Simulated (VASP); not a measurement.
# Au (Fm-3m) in VASP: notebook

Au is run at these levels: PBE+D3(BJ); tasks: single point, relaxation of cell and atoms.

Program: VASP 6.6.1. These are calculated values, not measurements. Logs are shortened: lines on timing, memory, paths and dates and some standing lists are left out, and cuts for length are marked.

**1. The cell of the first run**

Symmetry: Fm-3m, No. 225, cubic system. Conventional cell: a = 4.117 Å, b = 4.117 Å, c = 4.117 Å, α = 90.00°, β = 90.00°, γ = 90.00°. Au (site symmetry m-3m) has 12 Au at 2.91 Å within 3.8 Å.

**2. Single point, PBE+D3(BJ)**

Input file INCAR:

```
SYSTEM = Au
ALGO = Normal
EDIFF = 1E-6
ENCUT = 500
GGA = PE
GGA_COMPAT = .FALSE.
ISIF = 2
ISMEAR = 0
IVDW = 12
LASPH = .TRUE.
LCHARG = .TRUE.
LELF = .TRUE.
LREAL = .FALSE.
LVHAR = .TRUE.
LWAVE = .FALSE.
NBANDS = 12
NELM = 120
PREC = Accurate
SIGMA = 0.1
```

Input file KPOINTS:

```
k-points
0
G
  8 8 8
  0 0 0
```

Input file POSCAR:

```
Au
1.0
    0.0000000000      2.0585000000      2.0585000000
    2.0585000000      0.0000000000      2.0585000000
    2.0585000000      2.0585000000      0.0000000000
Au
1
Direct
    0.0000000000      0.0000000000      0.0000000000
```

Potentials or basis: VASP PAW PBE potentials, release 64 (Au).

Command:

```
$ cat potpaw_PBE.64/Au/POTCAR > POTCAR
$ mpirun -np 1 vasp_std > vasp.out
```

OUTCAR:

```text
SYSTEM = Au
   EDIFF = 1E-6
   ENCUT = 500
   GGA = PE
   ISIF = 2
   ISMEAR = 0
   IVDW = 12
   LASPH = .TRUE.
   LREAL = .FALSE.
   NELM = 120
   PREC = Accurate
 IVDW          = 12

 ion  position               nearest neighbor table
   1  0.000  0.000  0.000-

  LATTYP: Found a face centered cubic cell.
 ALAT       =     4.1170000000

  Lattice vectors:

 A1 = (   0.0000000000,   2.0585000000,   2.0585000000)
 A2 = (   2.0585000000,   0.0000000000,   2.0585000000)
 A3 = (   2.0585000000,   2.0585000000,   0.0000000000)

Analysis of symmetry for initial positions (statically):
=====================================================================
 Subroutine PRICEL returns:
 Original cell was already a primitive cell.

 Routine SETGRP: Setting up the symmetry group for a
 face centered cubic supercell.

 Subroutine GETGRP returns: Found 48 space group operations
 (whereof 48 operations were pure point group operations)
 out of a pool of 48 trial point group operations.

The static configuration has the point symmetry O_h .

Analysis of symmetry for dynamics (positions and initial velocities):
=====================================================================
 Subroutine PRICEL returns:
 Original cell was already a primitive cell.

 Routine SETGRP: Setting up the symmetry group for a
 face centered cubic supercell.

 Subroutine GETGRP returns: Found 48 space group operations
 (whereof 48 operations were pure point group operations)
 out of a pool of 48 trial point group operations.

The dynamic configuration has the point symmetry O_h .

 Subroutine INISYM returns: Found 48 space group operations
 (whereof 48 operations are pure point group operations),
 and found     1 'primitive' translations

----------------------------------------------------------------------------------------

                                     Primitive cell

  volume of cell :      17.4455

  direct lattice vectors                    reciprocal lattice vectors
     0.000000000  2.058500000  2.058500000    -0.242895312  0.242895312  0.242895312
     2.058500000  0.000000000  2.058500000     0.242895312 -0.242895312  0.242895312
     2.058500000  2.058500000  0.000000000     0.242895312  0.242895312 -0.242895312

  length of vectors
     2.911158618  2.911158618  2.911158618     0.420707022  0.420707022  0.420707022

  position of ions in fractional coordinates (direct lattice)
     0.000000000  0.000000000  0.000000000

  ion indices of the primitive-cell ions
   primitive index   ion index
                 1           1

----------------------------------------------------------------------------------------

 KPOINTS: k-points

Automatic generation of k-mesh.
 Grid dimensions read from file:
 generate k-points for:    8    8    8

 Generating k-lattice:

  Cartesian coordinates                     Fractional coordinates (reciprocal lattice)
    -0.030361914  0.030361914  0.030361914     0.125000000  0.000000000  0.000000000
     0.030361914 -0.030361914  0.030361914     0.000000000  0.125000000  0.000000000
     0.030361914  0.030361914 -0.030361914     0.000000000  0.000000000  0.125000000

  Length of vectors
     0.052588378  0.052588378  0.052588378

  Shift w.r.t. Gamma in fractional coordinates (k-lattice)
     0.000000000  0.000000000  0.000000000

 Subroutine IBZKPT returns following result:
 ===========================================

 Found     29 irreducible k-points:

 Following reciprocal coordinates:
            Coordinates               Weight
  0.000000  0.000000  0.000000      1.000000
  0.125000  0.000000  0.000000      8.000000
  0.250000  0.000000  0.000000      8.000000
  0.375000  0.000000  0.000000      8.000000
  0.500000  0.000000  0.000000      4.000000
  0.125000  0.125000  0.000000      6.000000
[... 16 lines left out ...]
  0.500000  0.250000  0.125000     48.000000
 -0.375000  0.250000  0.125000     24.000000
 [... further k-points ...]
   k-points           NKPTS =     29   k-points in BZ     NKDIM =     29   number of bands    NBANDS=     12
   number of dos      NEDOS =    301   number of ions     NIONS =      1
   total plane-waves  NPLWV =  13824
   dimension x,y,z NGX =    24 NGY =   24 NGZ =   24
   dimension x,y,z NGXF=    48 NGYF=   48 NGZF=   48
   ions per type =               1
   NGX,Y,Z   is equivalent  to a cutoff of  13.71, 13.71, 13.71 a.u.
   NGXF,Y,Z  is equivalent  to a cutoff of  27.41, 27.41, 27.41 a.u.
 SYSTEM =  Au
   PREC   = accura    normal or accurate (medium, high low for compatibility)
   ISTART =      0    job   : 0-new  1-cont  2-samecut
   ICHARG =      2    charge: 1-file 2-atom 10-const
   ISPIN  =      1    spin polarized calculation?
   LNONCOLLINEAR =      F non collinear calculations
   LSORBIT =      F    spin-orbit coupling
   LASPH  =      T    aspherical Exc in radial PAW
   ENCUT  =  500.0 eV  36.75 Ry    6.06 a.u.   5.31  5.31  5.31*2*pi/ulx,y,z
   NELM   =    120;   NELMIN=  2; NELMDL= -5     # of ELM steps
   EDIFF  = 0.1E-05   stopping-criterion for ELM
   LREAL  =      F    real-space projection
   EDIFFG = 0.1E-04   stopping-criterion for IOM
   NSW    =      0    number of steps for IOM
   IBRION =     -1    ionic relax: 0-MD 1-quasi-New 2-CG
   NFREE  =      0    steps in history (QN), initial steepest desc. (CG)
   ISIF   =      2    stress and relaxation
   ISYM   =      2    0-nonsym 1-usesym 2-fastsym
   POTIM  = 0.5000    time-step for ionic-motion
   TEBEG  =    0.0;   TEEND  =   0.0 temperature during run
   PSTRESS=    0.0 pullay stress
   NELECT =      11.0000    total number of electrons
   NUPDOWN=      -1.0000    fix difference up-down
   EMIN   =  10.00;   EMAX   =-10.00  energy-range for DOS
   EFERMI =   0.00;   METHOD = LEGACY
   ISMEAR =     0;   SIGMA  =   0.10  broadening in eV -4-tet -1-fermi 0-gaus
   EFERMI_NEDOS =   21; number of points for ismear=-14 and -15
   IALGO  =     38    algorithm
   IMIX   =      4    mixing-type and parameters
     AMIX     =   0.40;   BMIX     =  1.00
     AMIX_MAG =   1.60;   BMIX_MAG =  1.00
  volume/ion in A,a.u.               =      17.45       117.73
  Fermi-wavevector in a.u.,A,eV,Ry     =   1.403820  2.652836 26.813157  1.970711
  Thomas-Fermi vector in A             =   2.526444
   LORBIT       =      0    0 simple, 1 ext, 2 COOP (PROOUT), +10 PAW based schemes
   GGA     = PE    functional components
   LHFCALC =     F    Hartree Fock is set to
   AEXX    =    0.0000 exact exchange contribution
   IVDW    =    12    specifies the selected vdW correction
   LEPSILON=     F    determine dielectric tensor
   LRPA    =     F    only Hartree local field effects (RPA)
 non-spin polarized calculation
 Gauss-broadening in eV      SIGMA  =   0.10
  energy-cutoff  :      500.00
  volume of cell :       17.45
 maximum number of plane-waves:       459
 NGX is ok and might be reduce to    24

 number of electron      11.0000001 magnetization

 Free energy of the ion-electron system (eV)
  ---------------------------------------------------
  ext. energy  EPLUGINS =         0.00000000
  ---------------------------------------------------
  free energy    TOTEN  =        -3.17865548 eV

  energy without entropy =       -3.17554764  energy(sigma->0) =       -3.17710156

 E-fermi :   9.0153     XC(G=0): -12.5752

 val. band max:        8.9410747646   @ k =   0.5000   0.2500   0.1250
 cond. band min:       9.2135351889   @ k =   0.5000   0.3750   0.1250
 fundamental gap:      0.2724604243
 Fermi energy:         9.0152920094

 k-point     1 :       0.0000    0.0000    0.0000
  band No.  band energies     occupation
      1      -0.5207      2.00000
      2       4.5276      2.00000
      3       4.5276      2.00000
      4       4.5276      2.00000
      5       5.9821      2.00000
      6       5.9821      2.00000
      7      23.6411      0.00000
      8      27.5066      0.00000
      9      27.5066      0.00000
     10      27.5066      0.00000
     11      32.3343      0.00000
     12      36.7246      0.00000

 k-point     2 :       0.1250    0.0000    0.0000
  band No.  band energies     occupation
      1      -0.0001      2.00000
      2       4.3830      2.00000
      3       4.6860      2.00000
      4       4.6860      2.00000
      5       5.9269      2.00000
      6       5.9269      2.00000
      7      24.0264      0.00000
      8      24.9792      0.00000
      9      28.0815      0.00000
     10      28.0815      0.00000
     11      32.2345      0.00000
     12      34.4422      0.00000

 k-point     3 :       0.2500    0.0000    0.0000
  band No.  band energies     occupation
      1       1.2467      2.00000
      2       4.4075      2.00000
      3       4.7968      2.00000
      4       4.7968      2.00000
      5       6.1425      2.00000
      6       6.1425      2.00000
      7      20.1109      0.00000
      8      24.6598      0.00000
      9      28.7706      0.00000
     10      28.7706      0.00000
     11      30.6580      0.00000
     12      31.9206      0.00000

 k-point     4 :       0.3750    0.0000    0.0000
  band No.  band energies     occupation
      1       1.9460      2.00000
      2       4.6033      2.00000
      3       4.6033      2.00000
      4       6.0342      2.00000
      5       6.7901      2.00000
      6       6.7901      2.00000
      7      15.2395      0.00000
      8      23.5921      0.00000
      9      27.0272      0.00000
     10      27.0272      0.00000
     11      32.8371      0.00000
     12      32.8371      0.00000

 k-point     5 :       0.5000    0.0000    0.0000
  band No.  band energies     occupation
      1       1.9914      2.00000
      2       4.4931      2.00000
      3       4.4931      2.00000
      4       7.1345      2.00000
      5       7.1345      2.00000
      6       8.2411      2.00000
      7      12.0399      0.00000
      8      23.0865      0.00000
      9      26.0463      0.00000
     10      26.0463      0.00000
     11      33.6664      0.00000
     12      33.6664      0.00000
[... 228 lines left out ...]
      1       2.2440      2.00000
      2       2.5471      2.00000
      3       7.0909      2.00000
      4       7.4435      2.00000
      5       7.4435      2.00000
      6      10.1773      0.00000
      7      14.6787      0.00000
      8      19.0327      0.00000
      9      19.0327      0.00000
     10      26.0467      0.00000
     11      28.5873      0.00000
     12      36.3931      0.00000

 k-point    22 :       0.3750    0.2500    0.1250
  band No.  band energies     occupation
      1       2.3400      2.00000
      2       3.6520      2.00000
      3       4.5694      2.00000
      4       5.7119      2.00000
      5       5.8041      2.00000
      6       7.2257      2.00000
      7      20.2505      0.00000
      8      21.9629      0.00000
      9      25.1516      0.00000
     10      27.9383      0.00000
     11      29.6549      0.00000
     12      32.9856      0.00000

 k-point    23 :       0.5000    0.2500    0.1250
  band No.  band energies     occupation
      1       2.9799      2.00000
      2       4.0663      2.00000
      3       4.2572      2.00000
      4       5.5293      2.00000
      5       6.6663      2.00000
      6       8.9411      1.70609
      7      15.9855      0.00000
      8      20.8627      0.00000
      9      23.2612      0.00000
     10      27.4356      0.00000
     11      31.3435      0.00000
     12      34.9092      0.00000

 k-point    24 :      -0.3750    0.2500    0.1250
  band No.  band energies     occupation
      1       2.9802      2.00000
      2       3.8895      2.00000
      3       4.9612      2.00000
      4       5.3310      2.00000
      5       7.0025      2.00000
      6      11.7198      0.00000
      7      12.0547      0.00000
      8      21.0917      0.00000
      9      22.0817      0.00000
     10      26.6431      0.00000
     11      32.7083      0.00000
     12      35.7257      0.00000

 [... further k-points ...]

------------------------ aborting loop because EDIFF is reached ----------------------------------------

 Edisp (eV)   -0.64952

 E8    (eV) :    -0.2919

  FORCE on cell =-STRESS in cart. coord.  units (eV):
  Direction    XX          YY          ZZ          XY          YZ          ZX
  --------------------------------------------------------------------------------------
  -------------------------------------------------------------------------------------
  Total      -0.11702    -0.11702    -0.11702     0.00000     0.00000    -0.00000
  in kB     -10.74721   -10.74721   -10.74721     0.00000     0.00000    -0.00000
  external pressure =      -10.75 kB  Pullay stress =        0.00 kB

 VOLUME and BASIS-vectors are now :
 -----------------------------------------------------------------------------
  energy-cutoff  :      500.00
  volume of cell :       17.45
      direct lattice vectors                 reciprocal lattice vectors
     0.000000000  2.058500000  2.058500000    -0.242895312  0.242895312  0.242895312
     2.058500000  0.000000000  2.058500000     0.242895312 -0.242895312  0.242895312
     2.058500000  2.058500000  0.000000000     0.242895312  0.242895312 -0.242895312

 POSITION                                       TOTAL-FORCE (eV/Angst)
 -----------------------------------------------------------------------------------
      0.00000      0.00000      0.00000        -0.000000     -0.000000     -0.000000
 -----------------------------------------------------------------------------------
    total drift:                               -0.000000      0.000000     -0.000000

  FREE ENERGIE OF THE ION-ELECTRON SYSTEM (eV)
  ---------------------------------------------------
  free  energy   TOTEN  =        -3.8281773350 eV

  energy  without entropy=       -3.8250694953  energy(sigma->0) =       -3.82662342
```

Wall time 8.1 s (1 thread of Intel Xeon 8481C, shared host); peak memory 0.15 GiB.

What came out:

- Free energy: -3.8282 eV
- Pressure: -1.1 GPa
- Band gap on the k mesh: zero (an odd number of electrons rules out a gap without spin polarisation)
- Dispersion energy per atom: -0.650 eV

Levels at points of the mesh, in eV from the Fermi level:
```tsv
k point	band 2	band 3	band 4	band 5	band 6	band 7	band 8	band 9	band 10	band 11
(0.00, 0.00, 0.00)	-4.49	-4.49	-4.49	-3.03	-3.03	14.63	18.49	18.49	18.49	23.32
(0.50, 0.00, 0.00)	-4.52	-4.52	-1.88	-1.88	-0.77	3.02	14.07	17.03	17.03	24.65
(0.50, 0.50, 0.00)	-6.47	-1.92	-1.57	-1.57	1.16	5.66	10.02	10.02	17.03	19.57
```

Caveat: spin-orbit coupling is left out, which moves the levels of the heavy elements.

**3. Relaxation of cell and atoms, PBE+D3(BJ)**

Input file INCAR:

```
SYSTEM = Au
ALGO     = Normal         ! electronic algorithm
EDIFF    = 1E-7           ! SCF threshold, eV
EDIFFG   = -0.002         ! ionic threshold
ENCUT    = 500            ! plane-wave cutoff, eV
GGA      = PE             ! functional
GGA_COMPAT= .FALSE.      
IBRION   = 2              ! ionic algorithm
ISIF     = 3              ! what is computed and relaxed
ISMEAR   = 0              ! smearing method
IVDW     = 12             ! dispersion correction
LASPH    = .TRUE.         ! aspherical terms in the spheres
LCHARG   = .FALSE.        ! write CHGCAR
LREAL    = .FALSE.        ! projectors in reciprocal space
LWAVE    = .FALSE.        ! write WAVECAR
NELM     = 120            ! most SCF steps
NELMIN   = 4            
NSW      = 100            ! ionic steps
PREC     = Accurate       ! precision mode
SIGMA    = 0.1            ! smearing width, eV
```

Input file KPOINTS:

```
k-points
0
G
  18 18 18
  0 0 0
```

POSCAR is that of step 2.

Potentials or basis: VASP PAW PBE potentials, release 64 (Au).

Command:

```
$ cat potpaw_PBE.64/Au/POTCAR > POTCAR
$ mpirun -np 1 vasp_std > vasp.out
```

It took 38 s on 1 thread of Intel Xeon 8481C, shared host; peak memory 0.18 GiB.

It converged, with:

* Free energy: -3.8663 eV
* Relaxed volume: 17.24 Å³/atom
* Relaxed cell: a = 2.900 Å, b = 2.900 Å, c = 2.900 Å, α = 60.00°, β = 60.00°, γ = 60.00°
* Space group after relaxing (to 0.1 Å): Fm-3m (No. 225)
* Energy gained by relaxing: 1.2 meV/atom
* Ionic steps: 3
* Pressure after relaxing: 0.0 GPa
* Band gap on the k mesh: zero (an odd number of electrons rules out a gap without spin polarisation)
* Dispersion energy per atom: -0.658 eV

The path:
```csv
step,energy change (eV),largest force (eV/Å),pressure (GPa),volume (Å³)
1,0.0000,0.0000,-1.87,17.45
2,0.0016,0.0000,3.08,16.94
3,-0.0012,0.0000,0.00,17.24
```

Final structure:
```yaml
crystal:
  lattice:
    - [0.00000, 2.05040, 2.05040]
    - [2.05040, 0.00000, 2.05040]
    - [2.05040, 2.05040, 0.00000]
  atoms:
    - { symbol: Au, position: [0.00000, 0.00000, 0.00000] }
```

Levels at points of the mesh, in eV from the Fermi level:
```csv
k point,band 4,band 5,band 6,band 7,band 8,band 9
"(0.00, 0.00, 0.00)",-4.60,-3.12,-3.12,14.56,18.50,18.50
"(0.50, 0.00, 0.00)",-1.94,-1.94,-0.88,3.04,14.01,17.07
"(0.50, 0.50, 0.00)",-1.63,-1.63,1.08,5.71,10.00,10.00
```

Caveat: spin-orbit coupling is left out, which moves the levels of the heavy elements.

The gap in the log of VASP goes by the Fermi energy; the results here count the filled bands.